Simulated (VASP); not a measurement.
**Be3BiSb: single point with PBEsol**

Crystal: Be3BiSb.

```
Bi Sb Be
1.0
     5.15566    0.00000    0.00000
     0.00000    5.15566    0.00000
     0.00000    0.00000    5.15566
Bi Sb Be
1 1 3
Direct
  0.00000 0.00000 0.00000
  0.50000 0.50000 0.50000
  0.50000 0.50000 0.00000
  0.50000 0.00000 0.50000
  0.00000 0.50000 0.50000
```

| Quantity | Value |
| --- | --- |
| Program | VASP 6.6.1 |
| Task | single point |
| Functional | PBEsol |
| Potentials or basis | VASP PAW PBE potentials, release 64 (Bi_d, Sb, Be) |
| Cutoff | 600 eV |
| k mesh | 4 × 4 × 4 |
| Occupations | gaussian, width 0.05 eV |
| Spin | no spin polarisation |
| Dipole correction | no |
| Further INCAR settings | ALGO = Normal; EDIFF = 1e-06; NBANDS = 21 |

* Pressure: -9.1 GPa
* Band gap on the k mesh: zero (bands 13 and 14 overlap by 0.64 eV)

Levels at points of the mesh, in eV from the Fermi level:
```tsv
k point	band 11	band 12	band 13	band 14	band 15	band 16
(0.00, 0.00, 0.00)	-0.96	-0.96	0.17	0.27	0.27	0.27
(0.50, 0.00, 0.00)	-2.15	-0.63	-0.48	-0.48	1.67	2.49
(0.50, 0.50, 0.00)	-0.54	-0.03	-0.03	0.11	0.38	1.51
(0.50, 0.50, 0.50)	-2.21	-2.21	-2.21	3.02	3.02	4.23
```

Wall time 86 s on 1 thread of Intel Xeon 8259CL, on a shared host, peak memory 0.27 GiB.

Caveat: the cell stands under tension; the PAW data sets were made with another functional, which shifts forces and pressure a little; spin-orbit coupling is left out, which moves the levels of the heavy elements.
